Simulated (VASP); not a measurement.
# AlN (F-43m) in VASP: single point with PBE

Aim: the single point of AlN with PBE.

All numbers are computed with VASP 6.6.1; they aren't measurements. Logs are shortened: lines on timing, memory, paths and dates and some standing lists are left out, and cuts for length are marked.

### 1 The cell of the first run

It takes space group F-43m (No. 216, cubic). Conventional cell: a = 4.403 Å, b = 4.403 Å, c = 4.403 Å, α = 90.00°, β = 90.00°, γ = 90.00°. Al (site symmetry -43m) has 4 N at 1.91 Å within 2.5 Å. N (site symmetry -43m) has 4 Al at 1.91 Å within 2.5 Å.

### 2 Single point, PBE

The input, INCAR:

```
PREC = Accurate ; ENCUT = 600
EDIFF = 1E-6 ; ISMEAR = 0
SIGMA = 0.02 ; LREAL = False
LASPH = True ; NELM = 120
ALGO = Normal ; ISIF = 2
LWAVE = False ; LCHARG = False
GGA = PE ; NBANDS = 16
GGA_COMPAT = False
```

The input, KPOINTS:

```
regular mesh
0
Gamma
  8 6 8
```

The input, POSCAR:

```
AlN
1.0
    3.1130547206      0.0000000000      0.0000000000
    0.0000000000      4.4025242180      0.0000000000
    0.0000000000      0.0000000000      3.1130547206
Al N
2 2
Direct
    0.0000000000      0.0000000000      0.0000058500
    0.5000000000      0.5000000000      0.5000058500
    0.5000000000      0.2500000000      0.0000058500
    0.0000000000      0.7500000000      0.5000058500
```

Potentials or basis: VASP PAW PBE potentials, release 64 (Al, N).

On the command line:

```sh
$ cat potpaw_PBE.64/Al/POTCAR potpaw_PBE.64/N/POTCAR > POTCAR
$ mpirun -np 1 vasp_std > vasp.out
```

OUTCAR:

```text
PREC = Accurate
   ENCUT = 600
   EDIFF = 1E-6
   ISMEAR = 0
   LREAL = False
   LASPH = True
   NELM = 120
   ISIF = 2
   GGA = PE

 ion  position               nearest neighbor table
   1  0.000  0.000  0.000-   3 1.91   4 1.91   4 1.91   3 1.91   2 3.11   2 3.11   2 3.11   2 3.11
                             2 3.11   2 3.11   2 3.11   2 3.11
   2  0.500  0.500  0.500-   3 1.91   4 1.91   3 1.91   4 1.91   1 3.11   1 3.11   1 3.11   1 3.11
                             1 3.11   1 3.11   1 3.11   1 3.11
   3  0.500  0.250  0.000-   1 1.91   2 1.91   2 1.91   1 1.91
   4  0.000  0.750  0.500-   1 1.91   2 1.91   1 1.91   2 1.91

  LATTYP: Found a simple tetragonal cell.
 ALAT       =     3.1130547206
 C/A-ratio  =     1.4142135661

  Lattice vectors:

 A1 = (  -3.1130547206,   0.0000000000,   0.0000000000)
 A2 = (   0.0000000000,   0.0000000000,   3.1130547206)
 A3 = (   0.0000000000,   4.4025242180,   0.0000000000)

Analysis of symmetry for initial positions (statically):
=====================================================================
 Subroutine PRICEL returns following result:

  LATTYP: Found a face centered cubic cell.
 ALAT       =     4.4025242121

  Lattice vectors:

 A1 = (  -1.5565273603,   2.2012621090,   1.5565273603)
 A2 = (  -0.0000000000,   0.0000000000,   3.1130547206)
 A3 = (   1.5565273603,   2.2012621090,   1.5565273603)

   2 primitive cells build up your supercell.

 Routine SETGRP: Setting up the symmetry group for a
 simple tetragonal supercell.

 Subroutine GETGRP returns: Found  8 space group operations
 (whereof  4 operations were pure point group operations)
 out of a pool of 16 trial point group operations.

The static configuration has the point symmetry     .
 The point group associated with its full space group is D_2d.

Analysis of symmetry for dynamics (positions and initial velocities):
=====================================================================
 Subroutine PRICEL returns following result:

  LATTYP: Found a face centered cubic cell.
 ALAT       =     4.4025242121

  Lattice vectors:

 A1 = (  -1.5565273603,   2.2012621090,   1.5565273603)
 A2 = (  -0.0000000000,   0.0000000000,   3.1130547206)
 A3 = (   1.5565273603,   2.2012621090,   1.5565273603)

   2 primitive cells build up your supercell.
[... 101 lines left out ...]
   ISTART =      0    job   : 0-new  1-cont  2-samecut
   ICHARG =      2    charge: 1-file 2-atom 10-const
   ISPIN  =      1    spin polarized calculation?
   LNONCOLLINEAR =      F non collinear calculations
   LSORBIT =      F    spin-orbit coupling
   LASPH  =      T    aspherical Exc in radial PAW
   ENCUT  =  600.0 eV  44.10 Ry    6.64 a.u.   6.22  8.79  6.22*2*pi/ulx,y,z
   NELM   =    120;   NELMIN=  2; NELMDL= -5     # of ELM steps
   EDIFF  = 0.1E-05   stopping-criterion for ELM
   LREAL  =      F    real-space projection
   EDIFFG = 0.1E-04   stopping-criterion for IOM
   NSW    =      0    number of steps for IOM
   IBRION =     -1    ionic relax: 0-MD 1-quasi-New 2-CG
   NFREE  =      0    steps in history (QN), initial steepest desc. (CG)
   ISIF   =      2    stress and relaxation
   ISYM   =      2    0-nonsym 1-usesym 2-fastsym
   POTIM  = 0.5000    time-step for ionic-motion
   TEBEG  =    0.0;   TEEND  =   0.0 temperature during run
   PSTRESS=    0.0 pullay stress
   NELECT =      16.0000    total number of electrons
   NUPDOWN=      -1.0000    fix difference up-down
   EMIN   =  10.00;   EMAX   =-10.00  energy-range for DOS
   EFERMI =   0.00;   METHOD = LEGACY
   ISMEAR =     0;   SIGMA  =   0.02  broadening in eV -4-tet -1-fermi 0-gaus
   EFERMI_NEDOS =   21; number of points for ismear=-14 and -15
   IALGO  =     38    algorithm
   IMIX   =      4    mixing-type and parameters
     AMIX     =   0.40;   BMIX     =  1.00
     AMIX_MAG =   1.60;   BMIX_MAG =  1.00
  volume/ion in A,a.u.               =      10.67        71.98
  Fermi-wavevector in a.u.,A,eV,Ry     =   1.180565  2.230944 18.962884  1.393733
  Thomas-Fermi vector in A             =   2.316855
   LORBIT       =      0    0 simple, 1 ext, 2 COOP (PROOUT), +10 PAW based schemes
   GGA     = PE    functional components
   LHFCALC =     F    Hartree Fock is set to
   AEXX    =    0.0000 exact exchange contribution
   IVDW    =     0    specifies the selected vdW correction
   LEPSILON=     F    determine dielectric tensor
   LRPA    =     F    only Hartree local field effects (RPA)
 non-spin polarized calculation
 Gauss-broadening in eV      SIGMA  =   0.02
  energy-cutoff  :      600.00
  volume of cell :       42.67
 maximum number of plane-waves:      1449
 NGX is ok and might be reduce to    28

 number of electron      15.9999998 magnetization

 Free energy of the ion-electron system (eV)
  ---------------------------------------------------
  ext. energy  EPLUGINS =         0.00000000
  ---------------------------------------------------
  free energy    TOTEN  =       -29.69781150 eV

  energy without entropy =      -29.69781150  energy(sigma->0) =      -29.69781150

 E-fermi :   5.8521     XC(G=0): -10.8311

 val. band max:        5.7486433322   @ k =   0.0000   0.0000   0.0000
 cond. band min:       9.0545672853   @ k =   0.5000   0.0000   0.5000
 fundamental gap:      3.3059239531
 Fermi energy:         5.8520833027

 k-point     1 :       0.0000    0.0000    0.0000
  band No.  band energies     occupation
      1      -9.0970      2.00000
      2      -6.5047      2.00000
      3       0.9176      2.00000
      4       4.0000      2.00000
      5       4.0000      2.00000
      6       5.7486      2.00000
[... 433 lines left out ...]
      3       1.4807      2.00000
      4       1.4807      2.00000
      5       3.4017      2.00000
      6       3.4017      2.00000
[... 8 lines left out ...]
     15      18.6946      0.00000
     16      18.6946      0.00000

 [... further k-points ...]
[... 5 lines left out ...]
  --------------------------------------------------------------------------------------
  -------------------------------------------------------------------------------------
  Total       -0.0787858     -0.0797047     -0.0787858      0.0000000      0.0000000      0.0000000
  in kB       -2.9585809     -2.9930850     -2.9585809      0.0000000      0.0000000      0.0000000
  external PRESSURE =      -2.9700823 kB  Pullay stress =       0.0000000 kB

 VOLUME and BASIS-vectors are now :
 -----------------------------------------------------------------------------
  energy-cutoff  :      600.00
  volume of cell :       42.67
      direct lattice vectors                 reciprocal lattice vectors
     3.113054721  0.000000000  0.000000000     0.321227890  0.000000000  0.000000000
     0.000000000  4.402524218  0.000000000     0.000000000  0.227142419  0.000000000
     0.000000000  0.000000000  3.113054721     0.000000000  0.000000000  0.321227890

 POSITION                                       TOTAL-FORCE (eV/Angst)
 -----------------------------------------------------------------------------------
      0.00000      0.00000      0.00002         0.000000      0.000000      0.000000
      1.55653      2.20126      1.55655         0.000000      0.000000      0.000000
      1.55653      1.10063      0.00002         0.000000      0.000000     -0.000000
      0.00000      3.30189      1.55655        -0.000000      0.000000      0.000000
 -----------------------------------------------------------------------------------
    total drift:                                0.000000     -0.000000     -0.012378

  FREE ENERGIE OF THE ION-ELECTRON SYSTEM (eV)
  ---------------------------------------------------
  free  energy   TOTEN  =       -29.6978115045 eV

  energy  without entropy=      -29.6978115045  energy(sigma->0) =      -29.69781150
```

OSZICAR:

```text
N       E                     dE             d eps       ncg     rms          rms(c)
DAV:   1     0.461767467179E+02    0.46177E+02   -0.77024E+03  1936   0.977E+02
DAV:   2    -0.303431556362E+02   -0.76520E+02   -0.70235E+02  2720   0.208E+02
DAV:   3    -0.343443090794E+02   -0.40012E+01   -0.39890E+01  2432   0.500E+01
DAV:   4    -0.343710364467E+02   -0.26727E-01   -0.26725E-01  2336   0.433E+00
DAV:   5    -0.343714104097E+02   -0.37396E-03   -0.37396E-03  2368   0.502E-01    0.120E+01
DAV:   6    -0.296794824080E+02    0.46919E+01   -0.10721E+01  2384   0.248E+01    0.407E+00
DAV:   7    -0.297123718871E+02   -0.32889E-01   -0.69270E-01  1936   0.590E+00    0.289E+00
DAV:   8    -0.297029501886E+02    0.94217E-02   -0.68021E-02  2000   0.251E+00    0.642E-01
DAV:   9    -0.296973863818E+02    0.55638E-02   -0.12397E-02  2488   0.888E-01    0.255E-01
DAV:  10    -0.296979186002E+02   -0.53222E-03   -0.23350E-03  2072   0.315E-01    0.146E-01
DAV:  11    -0.296978103352E+02    0.10826E-03   -0.22587E-04  2232   0.120E-01    0.341E-02
DAV:  12    -0.296978118551E+02   -0.15199E-05   -0.13482E-05  2344   0.289E-02    0.748E-03
DAV:  13    -0.296978115045E+02    0.35065E-06   -0.37959E-06  2304   0.160E-02
   1 F= -.29697812E+02 E0= -.29697812E+02  d E =-.265361E-15
```

stdout:

```text
POSCAR found type information on POSCAR AlN
 POSCAR found :  2 types and       4 ions
 scaLAPACK will be used
 LDA part: xc-table for (Slater+PW92), standard interpolation
 POSCAR, INCAR and KPOINTS ok, starting setup
 FFT: planning ... GRIDC
 FFT: planning ... GRID_SOFT
 FFT: planning ... GRID
 WAVECAR not read
 entering main loop
```

Wall time 36 s (1 thread of Intel Xeon 8481C, shared host); peak memory 0.19 GiB.

What came out:

| Item | Value |
| --- | --- |
| Free energy | -29.6978 eV |
| Pressure | -0.3 GPa |
| Band gap on the k mesh | 3.31 eV |
